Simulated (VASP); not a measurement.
# Ag (C2/m) in VASP: single point with PBE

Aim: the single point of Ag with PBE.

All numbers are computed with VASP 6.6.1; they aren't measurements. Logs are shortened: lines on timing, memory, paths and dates and some standing lists are left out, and cuts for length are marked.

## (1) The cell of the first run

The typed cell holds 3 atoms: a = 2.936 Å, b = 2.936 Å, c = 7.377 Å, α = 101.46°, β = 101.46°, γ = 60.02°.

## (2) Single point, PBE

INCAR reads:

```
PREC     = Accurate       # precision mode
ENCUT    = 520            # plane-wave cutoff, eV
EDIFF    = 1E-6           # SCF threshold, eV
ISMEAR   = 0              # smearing method
SIGMA    = 0.1            # smearing width, eV
LREAL    = F              # projectors in reciprocal space
LASPH    = T              # aspherical terms in the spheres
NELM     = 100            # most SCF steps
ALGO     = Fast           # electronic algorithm
ISIF     = 2              # what is computed and relaxed
LWAVE    = F              # write WAVECAR
LCHARG   = F              # write CHGCAR
GGA      = PE             # functional
NBANDS   = 24             # bands
```

KPOINTS reads:

```
Automatic mesh
0
Gamma
  16 16 6
```

POSCAR reads:

```
Ag
1.0
    2.5426366890     -1.4684817713      0.0070812615
    2.5426366890      1.4684817713      0.0070812615
   -1.7132112668      0.0000000000      7.1757215809
Ag
3
Direct
    0.0000000000      0.0000000000      0.0000000000
    0.2224377920      0.2224377920      0.6668996729
    0.7775622080      0.7775622080      0.3331003271
```

Potentials or basis: VASP PAW PBE potentials, release 64 (Ag).

Launch:

```sh
$ cat potpaw_PBE.64/Ag/POTCAR > POTCAR
$ mpirun -np 1 vasp_std > vasp.out
```

OUTCAR:

```text
PREC = Accurate
   ENCUT = 520
   EDIFF = 1E-6
   ISMEAR = 0
   LREAL = F
   LASPH = T
   NELM = 100
   ISIF = 2
   GGA = PE

 ion  position               nearest neighbor table
   1  0.000  0.000  0.000-   2 2.93   3 2.93   3 2.93   3 2.93   2 2.93   2 2.93
   2  0.222  0.222  0.667-   1 2.93   1 2.93   1 2.93   3 2.94   3 2.94   3 2.94
   3  0.778  0.778  0.333-   1 2.93   1 2.93   1 2.93   2 2.94   2 2.94   2 2.94

  LATTYP: Found a base centered monoclinic cell.
 ALAT       =     5.0852930993
 B/A-ratio  =     0.5775406619
 C/A-ratio  =     1.4507330693
 COS(beta)  =    -0.2295144097

  Lattice vectors:

 A1 = (   2.5426366890,  -1.4684817713,   0.0070812615)
 A2 = (   2.5426366890,   1.4684817713,   0.0070812615)
 A3 = (  -1.7132112668,   0.0000000000,   7.1757215809)

Analysis of symmetry for initial positions (statically):
=====================================================================
 Subroutine PRICEL returns:
 Original cell was already a primitive cell.

 Routine SETGRP: Setting up the symmetry group for a
 base centered monoclinic supercell.

 Subroutine GETGRP returns: Found  4 space group operations
 (whereof  4 operations were pure point group operations)
 out of a pool of  4 trial point group operations.

The static configuration has the point symmetry C_2h.

Analysis of symmetry for dynamics (positions and initial velocities):
=====================================================================
 Subroutine PRICEL returns:
 Original cell was already a primitive cell.

 Routine SETGRP: Setting up the symmetry group for a
 base centered monoclinic supercell.

 Subroutine GETGRP returns: Found  4 space group operations
 (whereof  4 operations were pure point group operations)
 out of a pool of  4 trial point group operations.

The dynamic configuration has the point symmetry C_2h.

 Subroutine INISYM returns: Found  4 space group operations
 (whereof  4 operations are pure point group operations),
 and found     1 'primitive' translations

----------------------------------------------------------------------------------------

                                     Primitive cell

  volume of cell :      53.6213

  direct lattice vectors                    reciprocal lattice vectors
     2.542636689 -1.468481771  0.007081261     0.196515594 -0.340487713  0.046918310
     2.542636689  1.468481771  0.007081261     0.196515594  0.340487713  0.046918310
[... 80 lines left out ...]
   ICHARG =      2    charge: 1-file 2-atom 10-const
   ISPIN  =      1    spin polarized calculation?
   LNONCOLLINEAR =      F non collinear calculations
   LSORBIT =      F    spin-orbit coupling
   LASPH  =      T    aspherical Exc in radial PAW
   ENCUT  =  520.0 eV  38.22 Ry    6.18 a.u.   5.46  5.46 13.72*2*pi/ulx,y,z
   NELM   =    100;   NELMIN=  2; NELMDL= -5     # of ELM steps
   EDIFF  = 0.1E-05   stopping-criterion for ELM
   LREAL  =      F    real-space projection
   EDIFFG = 0.1E-04   stopping-criterion for IOM
   NSW    =      0    number of steps for IOM
   IBRION =     -1    ionic relax: 0-MD 1-quasi-New 2-CG
   NFREE  =      0    steps in history (QN), initial steepest desc. (CG)
   ISIF   =      2    stress and relaxation
   ISYM   =      2    0-nonsym 1-usesym 2-fastsym
   POTIM  = 0.5000    time-step for ionic-motion
   TEBEG  =    0.0;   TEEND  =   0.0 temperature during run
   PSTRESS=    0.0 pullay stress
   NELECT =      33.0000    total number of electrons
   NUPDOWN=      -1.0000    fix difference up-down
   EMIN   =  10.00;   EMAX   =-10.00  energy-range for DOS
   EFERMI =   0.00;   METHOD = LEGACY
   ISMEAR =     0;   SIGMA  =   0.10  broadening in eV -4-tet -1-fermi 0-gaus
   EFERMI_NEDOS =   21; number of points for ismear=-14 and -15
   IALGO  =     68    algorithm
   IMIX   =      4    mixing-type and parameters
     AMIX     =   0.40;   BMIX     =  1.00
     AMIX_MAG =   1.60;   BMIX_MAG =  1.00
  volume/ion in A,a.u.               =      17.87       120.62
  Fermi-wavevector in a.u.,A,eV,Ry     =   1.392517  2.631475 26.383098  1.939103
  Thomas-Fermi vector in A             =   2.516252
   LORBIT       =      0    0 simple, 1 ext, 2 COOP (PROOUT), +10 PAW based schemes
   GGA     = PE    functional components
   LHFCALC =     F    Hartree Fock is set to
   AEXX    =    0.0000 exact exchange contribution
   IVDW    =     0    specifies the selected vdW correction
   LEPSILON=     F    determine dielectric tensor
   LRPA    =     F    only Hartree local field effects (RPA)
 non-spin polarized calculation
 RMM-DIIS sequential band-by-band and
 Gauss-broadening in eV      SIGMA  =   0.10
  energy-cutoff  :      520.00
  volume of cell :       53.62
 maximum number of plane-waves:      1479
 NGX is ok and might be reduce to    24
   NGX = 11   NGY = 11   NGZ = 27

 number of electron      33.0000001 magnetization

 Free energy of the ion-electron system (eV)
  ---------------------------------------------------
  ext. energy  EPLUGINS =         0.00000000
  ---------------------------------------------------
  free energy    TOTEN  =        -8.14874879 eV

  energy without entropy =       -8.14463183  energy(sigma->0) =       -8.14669031

 E-fermi :   7.7804     XC(G=0): -11.9292

 val. band max:        7.7761263742   @ k =   0.5000   0.5000   0.5000
 cond. band min:       7.7808169554   @ k =   0.1875   0.0625   0.1667
 fundamental gap:      0.0046905813
 Fermi energy:         7.7804042250

 k-point     1 :       0.0000    0.0000    0.0000
  band No.  band energies     occupation
      1       0.3643      2.00000
      2       1.7979      2.00000
      3       1.8059      2.00000
      4       3.1371      2.00000
      5       3.1397      2.00000
      6       3.1560      2.00000
[... 637 lines left out ...]
     23      23.1587      0.00000
     24      23.6982      0.00000

 [... further k-points ...]
[... 5 lines left out ...]
  --------------------------------------------------------------------------------------
  -------------------------------------------------------------------------------------
  Total       -0.0126279     -0.0220505     -0.0160300      0.0000000      0.0000000      0.0035892
  in kB       -0.3773141     -0.6588592     -0.4789699      0.0000000      0.0000000      0.1072427
  external PRESSURE =      -0.5050477 kB  Pullay stress =       0.0000000 kB

 VOLUME and BASIS-vectors are now :
 -----------------------------------------------------------------------------
  energy-cutoff  :      520.00
  volume of cell :       53.62
      direct lattice vectors                 reciprocal lattice vectors
     2.542636689 -1.468481771  0.007081261     0.196515594 -0.340487713  0.046918310
     2.542636689  1.468481771  0.007081261     0.196515594  0.340487713  0.046918310
    -1.713211267  0.000000000  7.175721581    -0.000387857  0.000000000  0.139266206

 POSITION                                       TOTAL-FORCE (eV/Angst)
 -----------------------------------------------------------------------------------
      0.00000      0.00000      0.00000         0.000000      0.000000      0.000000
     -0.01138      0.00000      4.78864        -0.001351      0.000000     -0.000382
      3.38345      0.00000      2.40125         0.001351      0.000000      0.000382
 -----------------------------------------------------------------------------------
    total drift:                                0.000000     -0.000000     -0.000000

  FREE ENERGIE OF THE ION-ELECTRON SYSTEM (eV)
  ---------------------------------------------------
  free  energy   TOTEN  =        -8.1487487927 eV

  energy  without entropy=       -8.1446318262  energy(sigma->0) =       -8.14669031
```

OSZICAR:

```text
N       E                     dE             d eps       ncg     rms          rms(c)
DAV:   1     0.207657104819E+03    0.20766E+03   -0.16418E+04 20160   0.132E+03
DAV:   2    -0.542182600347E+01   -0.21308E+03   -0.19824E+03 20968   0.306E+02
DAV:   3    -0.885072858361E+01   -0.34289E+01   -0.34175E+01 23832   0.452E+01
DAV:   4    -0.886372371550E+01   -0.12995E-01   -0.12994E-01 21928   0.268E+00
DAV:   5    -0.886385937471E+01   -0.13566E-03   -0.13566E-03 24600   0.300E-01    0.800E+00
RMM:   6    -0.817306467978E+01    0.69079E+00   -0.19034E+00 20069   0.101E+01    0.524E+00
RMM:   7    -0.815577311801E+01    0.17292E-01   -0.45222E-02 20586   0.165E+00    0.307E+00
RMM:   8    -0.814882870371E+01    0.69444E-02   -0.31379E-03 20829   0.441E-01    0.290E-01
RMM:   9    -0.814872812658E+01    0.10058E-03   -0.51678E-04 21710   0.162E-01    0.340E-02
RMM:  10    -0.814874663500E+01   -0.18508E-04   -0.73513E-05 22035   0.574E-02    0.641E-02
RMM:  11    -0.814874919249E+01   -0.25575E-05   -0.19072E-05 21758   0.317E-02    0.789E-03
RMM:  12    -0.814874879272E+01    0.39976E-06   -0.28641E-06 16709   0.106E-02
   1 F= -.81487488E+01 E0= -.81466903E+01  d E =-.411697E-02
```

It took 6.9 min on 1 thread of Intel Xeon Platinum 8259CL at 2.50GHz (Skylake/Cascade Lake), shared host; peak memory 0.5 GiB.

Results:

- Free energy: -8.1487 eV
- Pressure: -0.1 GPa

Levels at points of the mesh, in eV from the Fermi level:
| k point | band 14 | band 15 | band 16 | band 17 | band 18 | band 19 | band 20 | band 21 |
| --- | --- | --- | --- | --- | --- | --- | --- | --- |
| (0.00, 0.00, 0.00) | -3.27 | -3.17 | -3.17 | -3.15 | -3.15 | 7.71 | 7.73 | 15.41 |
| (0.50, 0.00, 0.00) | -2.85 | -2.84 | 0.00 | 1.24 | 1.25 | 4.71 | 4.93 | 6.06 |
| (0.50, 0.50, 0.00) | -2.84 | -2.81 | 0.33 | 0.54 | 1.49 | 3.88 | 5.81 | 8.00 |
| (0.00, 0.00, 0.50) | -3.57 | -3.57 | -3.02 | -3.02 | -0.25 | 3.38 | 13.84 | 13.93 |
| (0.50, 0.00, 0.50) | -2.84 | -2.81 | 0.32 | 0.54 | 1.48 | 3.87 | 5.81 | 8.00 |
| (0.50, 0.50, 0.50) | -2.85 | -2.84 | 0.00 | 1.25 | 1.25 | 4.70 | 4.93 | 6.07 |
